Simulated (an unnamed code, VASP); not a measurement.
# Two plane-wave programs on P

Contents of INCAR:

```
SYSTEM = P
PREC     = Accurate       ! precision mode
ENCUT    = 520            ! plane-wave cutoff, eV
EDIFF    = 1E-6           ! SCF threshold, eV
ISMEAR   = 0              ! smearing method
SIGMA    = 0.05           ! smearing width, eV
LREAL    = .FALSE.        ! projectors in reciprocal space
LASPH    = .TRUE.         ! aspherical terms in the spheres
NELM     = 60             ! most SCF steps
ALGO     = Normal         ! electronic algorithm
ISIF     = 2              ! what is computed and relaxed
LWAVE    = .FALSE.        ! write WAVECAR
LCHARG   = .FALSE.        ! write CHGCAR
LDIPOL   = .TRUE.       
IDIPOL   = 3            
DIPOL    = 0.5 0.5 0.391
GGA      = PE             ! functional
IVDW     = 12             ! dispersion correction
NBANDS   = 30             ! bands
```

File KPOINTS:

```
regular mesh
0
G
  8 6 1
  0 0 0
```

The input POSCAR:

```
P
1.0
    3.2961869271      0.0000000000      0.0000000000
    0.0000000000      4.4391555608      0.0000000000
    0.0000000000      0.0000000000     21.7461973993
P
8
Direct
    0.5000000000      0.9174951521      0.2069327302
    0.0000000000      0.5825048479      0.2069327302
    0.5000000000      0.0825048479      0.3045635326
    0.0000000000      0.4174951521      0.3045635326
    0.7500000000      0.3325048479      0.4774673249
    0.2500000000     -0.0024854563      0.4774673249
    0.7500000000     -0.5024854563      0.5750981273
    0.2500000000     -0.1674951521      0.5750981273
```

Input for the unnamed code:

```yaml
crystal:
  lattice:
    - [3.2961869271, 0.0, 0.0]
    - [0.0, 4.4391555608, 0.0]
    - [0.0, 0.0, 21.7461973993]
  atoms:
    - { symbol: P, position: [0.5, 0.9174951521, 0.2069327302] }
    - { symbol: P, position: [0.0, 0.5825048479, 0.2069327302] }
    - { symbol: P, position: [0.5, 0.0825048479, 0.3045635326] }
    - { symbol: P, position: [0.0, 0.4174951521, 0.3045635326] }
    - { symbol: P, position: [0.75, 0.3325048479, 0.4774673249] }
    - { symbol: P, position: [0.25, -0.0024854563, 0.4774673249] }
    - { symbol: P, position: [0.75, -0.5024854563, 0.5750981273] }
    - { symbol: P, position: [0.25, -0.1674951521, 0.5750981273] }
basis:
  ecutwfc: 420
kpoints:
  mp_grid: { grid: [8, 6, 1] }
hamiltonian:
  xc: pbe
  dispersion: d3bj
scf:
  occupations: { method: gaussian, width: 0.05 }
output:
  forces: true
  eigenvalues: true
efield:
  axis: 3
  dipole_correction: true
  ramp_width: 0.04
```

Alike in both runs: task single point; functional PBE; dispersion D3(BJ); k mesh 8 × 6 × 1; occupations gaussian, width 0.05 eV; no spin polarisation.

|  | VASP | unnamed code |
| --- | --- | --- |
| version | VASP 6.6.1 | unnamed code |
| potentials or method | VASP PAW PBE potentials, release 64 (P) | scalar-relativistic, plane waves, PAW |
| plane-wave cutoff (eV) | 520 | 420 |
| valence electrons in the cell | 40 | 40 |

VASP gave:

| Item | Value |
| --- | --- |
| gap on the k mesh at the Fermi level (eV) | 0.27 |
| least direct gap on the mesh (eV) | 0.27 |
| rms of the force components (eV/Å) | 0.032 |

**Question.** Which values does the unnamed code return?

**Answer.** gap on the k mesh at the Fermi level (eV): 0.26; least direct gap on the mesh (eV): 0.26; rms of the force components (eV/Å): 0.036.

Atom by atom the forces differ by 0.031 eV/Å (rms over components).

Time and hardware:

- unnamed code: 17 s of wall time on 1 thread of an Arm Neoverse V1, started by `dft run input.yaml --threads 1 --pin off --max-ram 3072MiB --backend cpu --events-out ev --progress --plain --runs-dir out`.

Each run was timed once on a shared host, so it is rough. A run may also have computed things that aren't shown. The unnamed code was a development build.
